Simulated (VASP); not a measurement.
AlC18: single point with PBE

The system is AlC18, a slab with vacuum.

```
C Al
1.0
     7.39800    0.00000    0.00000
    -3.69900    6.40686    0.00000
     0.00000    0.00000   11.00000
C Al
18 1
Direct
  0.99569 0.99246 0.09035
  0.21737 0.10410 0.09050
  0.99568 0.32577 0.09033
  0.21734 0.43576 0.09034
  0.99457 0.65856 0.09038
  0.21660 0.76960 0.09012
  0.32840 0.99312 0.09031
  0.55188 0.10483 0.09041
  0.32901 0.32577 0.09033
  0.55125 0.43689 0.09034
  0.32837 0.65781 0.09004
  0.55191 0.76960 0.09014
  0.66364 0.99311 0.09033
  0.88565 0.10409 0.09052
  0.66288 0.32684 0.09057
  0.88456 0.43689 0.09034
  0.66291 0.65856 0.09040
  0.88457 0.77022 0.09032
  0.43754 0.87677 0.28028
```

```json
{
 "Program": "VASP 6.6.1",
 "Task": "single point",
 "Functional": "PBE",
 "Potentials or basis": "VASP PAW PBE potentials, release 64 (C, Al)",
 "Cutoff": "520 eV",
 "k mesh": "1 × 1 × 1",
 "Occupations": "fermi-dirac, width 0.02 eV",
 "Spin": "collinear spin, zero start",
 "Starting moments": "[0.0, 0.0, 0.0, 0.0, 0.0, 0.0, 0.0, 0.0, 0.0, 0.0, 0.0, 0.0, 0.0, 0.0, 0.0, 0.0, 0.0, 0.0, 0.0] μB"
}
```

- Largest force: 2.041 eV/Å
- Net moment: 0.00 μB per cell
- Valence electrons inside the program's atomic spheres: C 2.66, 2.67, 2.65 (each value once); Al 0.76

Forces in eV/Å, atoms in the order of the input:
```
C   -0.001  2.041  0.034
C   -1.756  0.990 -0.122
C    1.752 -1.006  0.035
C   -0.004 -2.025 -0.126
C   -1.740 -1.031 -0.124
C    1.723  0.982  0.100
C    1.695 -0.991  0.088
C   -0.002 -1.948  0.083
C   -1.748 -1.008  0.035
C    1.761  1.018  0.034
C   -0.002  1.993  0.103
C   -1.721  0.982  0.098
C   -1.691 -0.990  0.087
C    1.755  0.988 -0.122
C   -0.003  2.011 -0.121
C   -1.758  1.020  0.034
C    1.740 -1.030 -0.124
C   -0.001 -2.012  0.035
Al   0.001  0.014 -0.026
```

Levels at points of the mesh, in eV from the Fermi level:
Spin up:
```tsv
k point	band 34	band 35	band 36	band 37	band 38	band 39	band 40	band 41
(0.00, 0.00, 0.00)	-2.84	-1.94	-0.09	-0.09	0.02	0.02	2.75	2.75
```
Spin down:
```tsv
k point	band 35	band 36	band 37	band 38	band 39	band 40
(0.00, 0.00, 0.00)	-1.94	-0.09	-0.09	0.02	0.02	2.75
```

It took 7.9 min on 1 thread of Intel Xeon 8481C, with other jobs on the host, peak memory 0.76 GiB.

Caveat: the k points lie up to 0.98 Å⁻¹ apart, too coarse for converged energies, forces and pressures; there is no dipole correction, which matters where the two faces differ; no moment was typed at the start, so none could form.
